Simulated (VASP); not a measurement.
# AlN (P6_3mc) in VASP: notebook, part 2 of 2

VASP 6.6.1. Earlier steps stand in the parts before.

**4. Single point, LDA (10.62 Å³/atom)**

This run uses another cell than the first one, of 10.62 Å³/atom.

The input, INCAR:

```
PREC = Accurate
ENCUT = 600
EDIFF = 1E-6
ISMEAR = 0
SIGMA = 0.05
LREAL = False
LASPH = True
NELM = 120
ALGO = Normal
ISIF = 2
LWAVE = False
LCHARG = False
NBANDS = 16
GGA_COMPAT = False
```

The input, KPOINTS:

```
regular mesh
0
Gamma
  8 8 6
```

The input, POSCAR:

```
AlN
1.0
    3.1271212986      0.0000000000      0.0000000000
   -1.5635606493      2.7081664853      0.0000000000
    0.0000000000      0.0000000000      5.0153515771
Al N
2 2
Direct
    0.3333333333      0.6666666667      0.0017776263
    0.6666666667      0.3333333333      0.5017776263
    0.3333333333      0.6666666667      0.3832223737
    0.6666666667      0.3333333333      0.8832223737
```

Potentials or basis: VASP PAW LDA potentials, release 64 (Al, N).

Started as:

```bash
cat potpaw_LDA.64/Al/POTCAR potpaw_LDA.64/N/POTCAR > POTCAR
mpirun -np 1 vasp_std > vasp.out
```

OUTCAR:

```text
PREC = Accurate
   ENCUT = 600
   EDIFF = 1E-6
   ISMEAR = 0
   LREAL = False
   LASPH = True
   NELM = 120
   ISIF = 2

 ion  position               nearest neighbor table
   1  0.333  0.667  0.002-   4 1.90   4 1.90   4 1.90   3 1.91   2 3.09   2 3.09   2 3.09   2 3.09
                             2 3.09   2 3.09
   2  0.667  0.333  0.502-   3 1.90   3 1.90   3 1.90   4 1.91   1 3.09   1 3.09   1 3.09   1 3.09
                             1 3.09   1 3.09
   3  0.333  0.667  0.383-   2 1.90   2 1.90   2 1.90   1 1.91
   4  0.667  0.333  0.883-   1 1.90   1 1.90   1 1.90   2 1.91

  LATTYP: Found a hexagonal cell.
 ALAT       =     3.1271212986
 C/A-ratio  =     1.6038238041

  Lattice vectors:

 A1 = (   3.1271212986,   0.0000000000,   0.0000000000)
 A2 = (  -1.5635606493,   2.7081664853,   0.0000000000)
 A3 = (   0.0000000000,   0.0000000000,   5.0153515771)

Analysis of symmetry for initial positions (statically):
=====================================================================
 Subroutine PRICEL returns:
 Original cell was already a primitive cell.

 Routine SETGRP: Setting up the symmetry group for a
 hexagonal supercell.

 Subroutine GETGRP returns: Found 12 space group operations
 (whereof  6 operations were pure point group operations)
 out of a pool of 24 trial point group operations.

The static configuration has the point symmetry C_3v.
 The point group associated with its full space group is C_6v.

Analysis of symmetry for dynamics (positions and initial velocities):
=====================================================================
 Subroutine PRICEL returns:
 Original cell was already a primitive cell.

 Routine SETGRP: Setting up the symmetry group for a
 hexagonal supercell.

 Subroutine GETGRP returns: Found 12 space group operations
 (whereof  6 operations were pure point group operations)
 out of a pool of 24 trial point group operations.

The dynamic configuration has the point symmetry C_3v.
 The point group associated with its full space group is C_6v.

 Subroutine INISYM returns: Found 12 space group operations
 (whereof  6 operations are pure point group operations),
[... 119 lines left out ...]
     AMIX     =   0.40;   BMIX     =  1.00
     AMIX_MAG =   1.60;   BMIX_MAG =  1.00
  volume/ion in A,a.u.               =      10.62        71.66
  Fermi-wavevector in a.u.,A,eV,Ry     =   1.182336  2.234292 19.019843  1.397919
  Thomas-Fermi vector in A             =   2.318592
   LORBIT       =      0    0 simple, 1 ext, 2 COOP (PROOUT), +10 PAW based schemes
   GGA     = CA    functional components
   LHFCALC =     F    Hartree Fock is set to
   AEXX    =    0.0000 exact exchange contribution
   IVDW    =     0    specifies the selected vdW correction
   LEPSILON=     F    determine dielectric tensor
   LRPA    =     F    only Hartree local field effects (RPA)
 non-spin polarized calculation
 Gauss-broadening in eV      SIGMA  =   0.05
  energy-cutoff  :      600.00
  volume of cell :       42.47
 maximum number of plane-waves:      1436
 NGX is ok and might be reduce to    28

 number of electron      16.0000000 magnetization

 Free energy of the ion-electron system (eV)
  ---------------------------------------------------
  ext. energy  EPLUGINS =         0.00000000
  ---------------------------------------------------
  free energy    TOTEN  =       -32.80875397 eV

  energy without entropy =      -32.80875397  energy(sigma->0) =      -32.80875397

 E-fermi :   5.9929     XC(G=0): -11.1727

 val. band max:        5.7205354159   @ k =   0.0000   0.0000   0.0000
 cond. band min:       9.8098077338   @ k =   0.0000   0.0000   0.0000
 fundamental gap:      4.0892723179
 Fermi energy:         5.9929430040

 k-point     1 :       0.0000    0.0000    0.0000
  band No.  band energies     occupation
      1      -9.1993      2.00000
      2      -7.0380      2.00000
      3      -0.2491      2.00000
      4       4.8757      2.00000
      5       4.8757      2.00000
      6       5.5224      2.00000
[... 433 lines left out ...]
      3       0.4645      2.00000
      4       1.1029      2.00000
      5       3.3023      2.00000
      6       4.0755      2.00000
[... 8 lines left out ...]
     15      17.6546      0.00000
     16      19.4932      0.00000

 [... further k-points ...]
[... 5 lines left out ...]
  --------------------------------------------------------------------------------------
  -------------------------------------------------------------------------------------
  Total       -1.9200572     -1.9200572     -1.9129189      0.0000000      0.0000000      0.0000000
  in kB      -72.4274642    -72.4274642    -72.1581962      0.0000000      0.0000000      0.0000000
  external PRESSURE =     -72.3377082 kB  Pullay stress =       0.0000000 kB

 VOLUME and BASIS-vectors are now :
 -----------------------------------------------------------------------------
  energy-cutoff  :      600.00
  volume of cell :       42.47
      direct lattice vectors                 reciprocal lattice vectors
     3.127121299  0.000000000  0.000000000     0.319782926  0.184626759  0.000000000
    -1.563560649  2.708166485  0.000000000     0.000000000  0.369253517  0.000000000
     0.000000000  0.000000000  5.015351577     0.000000000  0.000000000  0.199387817

 POSITION                                       TOTAL-FORCE (eV/Angst)
 -----------------------------------------------------------------------------------
     -0.00000      1.80544      0.00892         0.000000     -0.000000      0.005493
      1.56356      0.90272      2.51659        -0.000000      0.000000      0.005493
     -0.00000      1.80544      1.92199         0.000000     -0.000000     -0.005493
      1.56356      0.90272      4.42967        -0.000000      0.000000     -0.005493
 -----------------------------------------------------------------------------------
    total drift:                               -0.000000      0.000000      0.000772

  FREE ENERGIE OF THE ION-ELECTRON SYSTEM (eV)
  ---------------------------------------------------
  free  energy   TOTEN  =       -32.8087539654 eV

  energy  without entropy=      -32.8087539654  energy(sigma->0) =      -32.80875397
```

It took 44 s on 1 thread of Intel Xeon 8259CL, shared host; peak memory 0.16 GiB.

Results:

| Quantity | Value |
| --- | --- |
| Free energy | -32.8088 eV |
| Pressure | -7.2 GPa |
| Largest force | 0.005 eV/Å |
| Band gap on the k mesh | 4.09 eV |

Forces in eV/Å, atoms in the order of the input:
```
Al   0.000  0.000  0.005
Al   0.000  0.000  0.005
N    0.000  0.000 -0.005
N    0.000  0.000 -0.005
```

Caveat: the cell stands under tension.

**5. Single point, revPBE**

The input, INCAR:

```
SYSTEM = AlN
PREC = Accurate ; ENCUT = 600
EDIFF = 1E-6 ; ISMEAR = 0
SIGMA = 0.05 ; LREAL = .False.
LASPH = .True. ; NELM = 120
ALGO = Normal ; ISIF = 2
LWAVE = .False. ; LCHARG = .False.
GGA = RE ; NBANDS = 16
GGA_COMPAT = .False.
```

The input, KPOINTS:

```
Automatic mesh
0
Gamma
  8 8 6
  0 0 0
```

The input, POSCAR:

```
AlN
1.0
    3.1107606290      0.0000000000      0.0000000000
   -1.5553803145      2.6939977298      0.0000000000
    0.0000000000      0.0000000000      4.9787706144
Al N
2 2
Direct
    0.3333333333      0.6666666667      0.0015708995
    0.6666666667      0.3333333333      0.5015708995
    0.3333333333      0.6666666667      0.3834291005
    0.6666666667      0.3333333333      0.8834291005
```

Potentials or basis: VASP PAW PBE potentials, release 64 (Al, N).

Started as:

```bash
cat potpaw_PBE.64/Al/POTCAR potpaw_PBE.64/N/POTCAR > POTCAR
mpirun -np 1 vasp_std > vasp.out
```

It took 52 s on 1 thread of Intel Xeon 8259CL, shared host; peak memory 0.18 GiB.

Results (log left out):

* Free energy: -28.5546 eV
* Pressure: 6.2 GPa
* Largest force: 0.012 eV/Å
* Band gap on the k mesh: 4.25 eV

Forces on the atoms (eV/Å):
```
Al   0.000  0.000 -0.012
Al   0.000  0.000 -0.012
N    0.000  0.000  0.012
N    0.000  0.000  0.012
```

Levels at points of the mesh, in eV from the valence-band top:
```
           k point  band 6  band 7  band 8  band 9  band 10  band 11
(0.00, 0.00, 0.00)   -0.22   -0.22    0.00    4.25     6.73    10.69
(0.50, 0.00, 0.00)   -2.09   -1.77   -0.70    5.85     5.87     8.25
(0.00, 0.00, 0.50)   -0.56   -0.56   -0.56    6.52     6.52    10.41
(0.50, 0.00, 0.50)   -1.47   -1.36   -1.36    5.36     5.36     9.33
```

Caveat: the cell stands under pressure; the PAW data sets were made with another functional, which shifts forces and pressure a little. A k mesh can miss the band edges.

**6. Overview**

```tsv
level	potentials or basis	cell	gap on the mesh (eV)	pressure (GPa)	largest force (eV/Å)
LDA	VASP PAW LDA potentials, release 64 (Al, N)	a = 3.110, b = 3.110, c = 4.982 Å, angles 90.0, 90.0, 120.0°, 4 atoms, atomic positions A	4.24	-3.9	-
LDA	VASP PAW LDA potentials, release 64 (Al, N)	a = 3.108, b = 3.108, c = 4.979 Å, angles 90.0, 90.0, 120.0°, 4 atoms, atomic positions A	4.25	-3.5	-
LDA	VASP PAW LDA potentials, release 64 (Al, N)	a = 3.127, b = 3.127, c = 5.015 Å, angles 90.0, 90.0, 120.0°, 4 atoms, atomic positions B	4.09	-7.2	0.01
revPBE	VASP PAW PBE potentials, release 64 (Al, N)	a = 3.111, b = 3.111, c = 4.979 Å, angles 90.0, 90.0, 120.0°, 4 atoms, atomic positions C	4.25	6.2	0.01
```

Alike in all rows: task single point; no spin polarisation; k mesh 8 × 8 × 6; cutoff (eV) 600; smearing gaussian 0.05 eV.

Caveats: the cell stands under tension (at least some runs); the cell stands under pressure (at least some runs); the PAW data sets were made with another functional, which shifts forces and pressure a little (at least some runs).

Absolute energies hang on the potentials; compare differences alone.
